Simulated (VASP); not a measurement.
A run of VASP 6.6.1:

Contents of INCAR:

```
PREC = Accurate
ENCUT = 600
EDIFF = 1E-6
ISMEAR = 0
SIGMA = 0.1
LREAL = F
LASPH = T
NELM = 60
ALGO = Fast
ISIF = 3
LWAVE = F
LCHARG = F
GGA = PE
IBRION = 2
NSW = 100
EDIFFG = -0.01
```

KPOINTS

```
regular mesh
0
Gamma
  14 14 14
```

POSCAR

```
LaH
1.0
    0.0000000000      2.6358098879      2.6358098879
    2.6358098879      0.0000000000      2.6358098879
    2.6358098879      2.6358098879      0.0000000000
La H
1 1
Direct
    0.0000000000      0.0000000000      0.0000000000
    0.5000000000      0.5000000000      0.5000000000
```

Potentials or basis: VASP PAW PBE potentials, release 64 (La, H).

Command:

```sh
$ cat potpaw_PBE.64/La/POTCAR potpaw_PBE.64/H/POTCAR > POTCAR
$ mpirun -np 1 vasp_std > vasp.out
```

Hardware: 1 thread of Oxide Virtual Turin-like Processor (shared host).

**Question.** How long does it take, and how much memory?

**Answer.** Wall time 3.6 min on 1 thread of Oxide Virtual Turin-like Processor, with other jobs on the host, peak memory 0.2 GiB. Counts: scf iterations 68, k points 104, ion steps 5.
